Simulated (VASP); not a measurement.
# BiSe3 (P4/mbm) in VASP: single point with PBE

Aim: the single point of BiSe3 with PBE.

Program: VASP 6.6.1. These are calculated values, not measurements. Logs are shortened: lines on timing, memory, paths and dates and some standing lists are left out, and cuts for length are marked.

### 1 The cell of the first run

The structure is tetragonal, space group P4/mbm (No. 127). Conventional cell: a = 6.709 Å, b = 6.709 Å, c = 4.729 Å, α = 90.00°, β = 90.00°, γ = 90.00°. Within 4.3 Å of Bi (site symmetry mmm) lie 12 Se at 3.27 to 3.43 Å. Within 4.3 Å of Se (site symmetry m2m) lie 4 Bi at 3.27 to 3.43 Å and 8 Se at 3.35 to 3.36 Å. Se (site symmetry 4/m) has 8 Se at 3.35 Å and 4 Bi at 3.35 Å within 4.4 Å.

The cell was generated, and may not be a known phase.

### 2 Single point, PBE

File INCAR:

```
ALGO = Normal
EDIFF = 1E-6
ENCUT = 520
GGA = PE
ISIF = 2
ISMEAR = 0
LASPH = True
LCHARG = True
LELF = True
LREAL = False
LVHAR = True
LWAVE = False
NBANDS = 43
NELM = 60
PREC = Accurate
SIGMA = 0.1
```

File KPOINTS:

```
k-points
0
Gamma
  4 4 4
```

File POSCAR:

```
BiSe3
1.0
    6.7088008100      0.0000000000      0.0000000000
    0.0000000000      6.7088008100      0.0000000000
    0.0000000000      0.0000000000      4.7291352600
Bi Se
2 6
Direct
    0.0000000000      0.5000000000      0.5000000000
    0.5000000000      0.0000000000      0.5000000000
    0.7625490000      0.2625490000      0.0000000000
    0.2374510000      0.7374510000      0.0000000000
    0.2625490000      0.2374510000      0.0000000000
    0.7374510000      0.7625490000      0.0000000000
    0.5000000000      0.5000000000      0.5000000000
    0.0000000000      0.0000000000      0.5000000000
```

Potentials or basis: VASP PAW PBE potentials, release 64 (Bi_d, Se).

The run is started by

```bash
$ cat potpaw_PBE.64/Bi_d/POTCAR potpaw_PBE.64/Se/POTCAR > POTCAR
$ mpirun -np 1 vasp_std > vasp.out
```

OUTCAR:

```text
EDIFF = 1E-6
   ENCUT = 520
   GGA = PE
   ISIF = 2
   ISMEAR = 0
   LASPH = True
   LREAL = False
   NELM = 60
   PREC = Accurate

 ion  position               nearest neighbor table
   1  0.000  0.500  0.500-   3 3.27   4 3.27   3 3.27   4 3.27   7 3.35   8 3.35   8 3.35   7 3.35

   2  0.500  0.000  0.500-   5 3.27   6 3.27   5 3.27   6 3.27   7 3.35   8 3.35   7 3.35   8 3.35

   3  0.763  0.263  0.000-   1 3.27   1 3.27
   4  0.237  0.737  0.000-   1 3.27   1 3.27
   5  0.263  0.237  0.000-   2 3.27   2 3.27
   6  0.737  0.763  0.000-   2 3.27   2 3.27
   7  0.500  0.500  0.500-   1 3.35   2 3.35   2 3.35   1 3.35
   8  0.000  0.000  0.500-   1 3.35   2 3.35   1 3.35   2 3.35

  LATTYP: Found a simple tetragonal cell.
 ALAT       =     6.7088008100
 C/A-ratio  =     0.7049151397

  Lattice vectors:

 A1 = (   6.7088008100,   0.0000000000,   0.0000000000)
 A2 = (   0.0000000000,   6.7088008100,   0.0000000000)
 A3 = (   0.0000000000,   0.0000000000,   4.7291352600)

Analysis of symmetry for initial positions (statically):
=====================================================================
 Subroutine PRICEL returns:
 Original cell was already a primitive cell.

 Routine SETGRP: Setting up the symmetry group for a
 simple tetragonal supercell.

 Subroutine GETGRP returns: Found 16 space group operations
 (whereof  8 operations were pure point group operations)
 out of a pool of 16 trial point group operations.

The static configuration has the point symmetry C_4h.
 The point group associated with its full space group is D_4h.

Analysis of symmetry for dynamics (positions and initial velocities):
=====================================================================
 Subroutine PRICEL returns:
 Original cell was already a primitive cell.

 Routine SETGRP: Setting up the symmetry group for a
 simple tetragonal supercell.

 Subroutine GETGRP returns: Found 16 space group operations
 (whereof  8 operations were pure point group operations)
 out of a pool of 16 trial point group operations.

The dynamic configuration has the point symmetry C_4h.
 The point group associated with its full space group is D_4h.

 Subroutine INISYM returns: Found 16 space group operations
 (whereof  8 operations are pure point group operations),
 and found     1 'primitive' translations

----------------------------------------------------------------------------------------

                                     Primitive cell

  volume of cell :     212.8490

  direct lattice vectors                    reciprocal lattice vectors
     6.708800810  0.000000000  0.000000000     0.149057936  0.000000000  0.000000000
     0.000000000  6.708800810  0.000000000     0.000000000  0.149057936  0.000000000
     0.000000000  0.000000000  4.729135260     0.000000000  0.000000000  0.211455149

  length of vectors
     6.708800810  6.708800810  4.729135260     0.149057936  0.149057936  0.211455149

  position of ions in fractional coordinates (direct lattice)
     0.000000000  0.500000000  0.500000000
     0.500000000  0.000000000  0.500000000
     0.762549000  0.262549000  0.000000000
     0.237451000  0.737451000  0.000000000
     0.262549000  0.237451000  0.000000000
     0.737451000  0.762549000  0.000000000
     0.500000000  0.500000000  0.500000000
     0.000000000  0.000000000  0.500000000

  ion indices of the primitive-cell ions
   primitive index   ion index
                 1           1
                 2           2
                 3           3
                 4           4
                 5           5
                 6           6
                 7           7
                 8           8

----------------------------------------------------------------------------------------

 KPOINTS: k-points

Automatic generation of k-mesh.
 Grid dimensions read from file:
 generate k-points for:    4    4    4

 Generating k-lattice:

  Cartesian coordinates                     Fractional coordinates (reciprocal lattice)
     0.037264484  0.000000000  0.000000000     0.250000000  0.000000000  0.000000000
     0.000000000  0.037264484  0.000000000     0.000000000  0.250000000  0.000000000
     0.000000000  0.000000000  0.052863787     0.000000000  0.000000000  0.250000000

  Length of vectors
     0.037264484  0.037264484  0.052863787

  Shift w.r.t. Gamma in fractional coordinates (k-lattice)
     0.000000000  0.000000000  0.000000000

 Subroutine IBZKPT returns following result:
 ===========================================

 Found     18 irreducible k-points:

 Following reciprocal coordinates:
            Coordinates               Weight
  0.000000  0.000000  0.000000      1.000000
  0.250000  0.000000  0.000000      4.000000
  0.500000  0.000000  0.000000      2.000000
  0.250000  0.250000  0.000000      4.000000
  0.500000  0.250000  0.000000      4.000000
  0.500000  0.500000  0.000000      1.000000
[... 10 lines left out ...]
  0.500000  0.250000  0.500000      4.000000
  0.500000  0.500000  0.500000      1.000000
   k-points           NKPTS =     18   k-points in BZ     NKDIM =     18   number of bands    NBANDS=     43
   number of dos      NEDOS =    301   number of ions     NIONS =      8
   total plane-waves  NPLWV =  90000
   dimension x,y,z NGX =    50 NGY =   50 NGZ =   36
   dimension x,y,z NGXF=   100 NGYF=  100 NGZF=   72
   ions per type =               2   6
   NGX,Y,Z   is equivalent  to a cutoff of  12.39, 12.39, 12.66 a.u.
   NGXF,Y,Z  is equivalent  to a cutoff of  24.78, 24.78, 25.31 a.u.
 SYSTEM =  unknown system
   PREC   = accura    normal or accurate (medium, high low for compatibility)
   ISTART =      0    job   : 0-new  1-cont  2-samecut
   ICHARG =      2    charge: 1-file 2-atom 10-const
   ISPIN  =      1    spin polarized calculation?
   LNONCOLLINEAR =      F non collinear calculations
   LSORBIT =      F    spin-orbit coupling
   LASPH  =      T    aspherical Exc in radial PAW
   ENCUT  =  520.0 eV  38.22 Ry    6.18 a.u.  12.47 12.47  8.79*2*pi/ulx,y,z
   NELM   =     60;   NELMIN=  2; NELMDL= -5     # of ELM steps
   EDIFF  = 0.1E-05   stopping-criterion for ELM
   LREAL  =      F    real-space projection
   EDIFFG = 0.1E-04   stopping-criterion for IOM
   NSW    =      0    number of steps for IOM
   IBRION =     -1    ionic relax: 0-MD 1-quasi-New 2-CG
   NFREE  =      0    steps in history (QN), initial steepest desc. (CG)
   ISIF   =      2    stress and relaxation
   ISYM   =      2    0-nonsym 1-usesym 2-fastsym
   POTIM  = 0.5000    time-step for ionic-motion
   TEBEG  =    0.0;   TEEND  =   0.0 temperature during run
   PSTRESS=    0.0 pullay stress
   NELECT =      66.0000    total number of electrons
   NUPDOWN=      -1.0000    fix difference up-down
   EMIN   =  10.00;   EMAX   =-10.00  energy-range for DOS
   EFERMI =   0.00;   METHOD = LEGACY
   ISMEAR =     0;   SIGMA  =   0.10  broadening in eV -4-tet -1-fermi 0-gaus
   EFERMI_NEDOS =   21; number of points for ismear=-14 and -15
   IALGO  =     38    algorithm
   IMIX   =      4    mixing-type and parameters
     AMIX     =   0.40;   BMIX     =  1.00
     AMIX_MAG =   1.60;   BMIX_MAG =  1.00
  volume/ion in A,a.u.               =      26.61       179.55
  Fermi-wavevector in a.u.,A,eV,Ry     =   1.108066  2.093941 16.705373  1.227810
  Thomas-Fermi vector in A             =   2.244588
   LORBIT       =      0    0 simple, 1 ext, 2 COOP (PROOUT), +10 PAW based schemes
   GGA     = PE    functional components
   LHFCALC =     F    Hartree Fock is set to
   AEXX    =    0.0000 exact exchange contribution
   IVDW    =     0    specifies the selected vdW correction
   LEPSILON=     F    determine dielectric tensor
   LRPA    =     F    only Hartree local field effects (RPA)
 non-spin polarized calculation
 Gauss-broadening in eV      SIGMA  =   0.10
  energy-cutoff  :      520.00
  volume of cell :      212.85
 maximum number of plane-waves:      5761
 NGX is ok and might be reduce to    50

 number of electron      66.0000016 magnetization

 Free energy of the ion-electron system (eV)
  ---------------------------------------------------
  ext. energy  EPLUGINS =         0.00000000
  ---------------------------------------------------
  free energy    TOTEN  =       -25.25846754 eV

  energy without entropy =      -25.21941895  energy(sigma->0) =      -25.23894325

 E-fermi :   4.5362     XC(G=0):  -9.8027

 val. band max:        4.4916583684   @ k =   0.2500   0.2500   0.0000
 cond. band min:       4.5365199142   @ k =   0.2500   0.0000   0.0000
 fundamental gap:      0.0448615458
 Fermi energy:         4.5361649292

 k-point     1 :       0.0000    0.0000    0.0000
  band No.  band energies     occupation
      1     -18.9397      2.00000
      2     -18.9351      2.00000
      3     -18.9302      2.00000
      4     -18.9301      2.00000
      5     -18.9301      2.00000
      6     -18.9256      2.00000
[... 35 lines left out ...]
     42       7.8753      0.00000
     43       9.3347      0.00000

 k-point     2 :       0.2500    0.0000    0.0000
  band No.  band energies     occupation
      1     -18.9389      2.00000
      2     -18.9356      2.00000
      3     -18.9301      2.00000
      4     -18.9301      2.00000
      5     -18.9294      2.00000
      6     -18.9261      2.00000
[... 35 lines left out ...]
     42       7.6916      0.00000
     43       9.9000      0.00000

 k-point     3 :       0.5000    0.0000    0.0000
  band No.  band energies     occupation
      1     -18.9371      2.00000
      2     -18.9371      2.00000
      3     -18.9301      2.00000
      4     -18.9301      2.00000
      5     -18.9276      2.00000
      6     -18.9276      2.00000
[... 643 lines left out ...]
      6     -18.9273      2.00000
[... 35 lines left out ...]
     42       7.1411      0.00000
     43      12.4899      0.00000

 k-point    18 :       0.5000    0.5000    0.5000
  band No.  band energies     occupation
      1     -18.9355      2.00000
      2     -18.9355      2.00000
      3     -18.9322      2.00000
      4     -18.9322      2.00000
      5     -18.9272      2.00000
      6     -18.9272      2.00000
[... 35 lines left out ...]
     42       7.1982      0.00000
     43      12.6123      0.00000

------------------------ aborting loop because EDIFF is reached ----------------------------------------

  FORCE on cell =-STRESS in cart. coord.  units (eV):
  Direction    XX          YY          ZZ          XY          YZ          ZX
  --------------------------------------------------------------------------------------
  -------------------------------------------------------------------------------------
  Total       -8.1715917     -8.1715917     -7.2089258      0.0000000      0.0000000     -0.0000000
  in kB      -61.5099978    -61.5099978    -54.2637258      0.0000000      0.0000000     -0.0000000
  external PRESSURE =     -59.0945738 kB  Pullay stress =       0.0000000 kB

 VOLUME and BASIS-vectors are now :
 -----------------------------------------------------------------------------
  energy-cutoff  :      520.00
  volume of cell :      212.85
      direct lattice vectors                 reciprocal lattice vectors
     6.708800810  0.000000000  0.000000000     0.149057936  0.000000000  0.000000000
     0.000000000  6.708800810  0.000000000     0.000000000  0.149057936  0.000000000
     0.000000000  0.000000000  4.729135260     0.000000000  0.000000000  0.211455149

 POSITION                                       TOTAL-FORCE (eV/Angst)
 -----------------------------------------------------------------------------------
      0.00000      3.35440      2.36457         0.000000      0.000000      0.000000
      3.35440      0.00000      2.36457         0.000000      0.000000      0.000000
      5.11579      1.76139      0.00000         0.317964      0.317964      0.000000
      1.59301      4.94741      0.00000        -0.317964     -0.317964     -0.000000
      1.76139      1.59301      0.00000         0.317964     -0.317964      0.000000
      4.94741      5.11579      0.00000        -0.317964      0.317964     -0.000000
      3.35440      3.35440      2.36457         0.000000      0.000000      0.000000
      0.00000      0.00000      2.36457         0.000000      0.000000      0.000000
 -----------------------------------------------------------------------------------
    total drift:                                0.000000      0.000000      0.000000

  FREE ENERGIE OF THE ION-ELECTRON SYSTEM (eV)
  ---------------------------------------------------
  free  energy   TOTEN  =       -25.2584675404 eV

  energy  without entropy=      -25.2194189529  energy(sigma->0) =      -25.23894325
```

Wall time 4.9 min (1 thread of Intel Xeon 8259CL, shared host); peak memory 0.36 GiB.

Results:

```yaml
Free_energy: -25.2585 eV
Pressure: -5.9 GPa
Largest_force: 0.450 eV/Å
Band_gap_on_the_k_mesh: zero (bands 33 and 34 overlap by 1.27 eV)
```

Forces in eV/Å, atoms in the order of the input:
```
Bi   0.000  0.000  0.000
Bi   0.000  0.000  0.000
Se   0.318  0.318  0.000
Se  -0.318 -0.318  0.000
Se   0.318 -0.318  0.000
Se  -0.318  0.318  0.000
Se   0.000  0.000  0.000
Se   0.000  0.000  0.000
```

Stress tensor (GPa, compression positive):
```
-6.15  0.00  0.00
 0.00 -6.15  0.00
 0.00  0.00 -5.43
```

Caveat: the cell stands under tension; spin-orbit coupling is left out, which moves the levels of the heavy elements.

The gap in the log of VASP goes by the Fermi energy; the results here count the filled bands.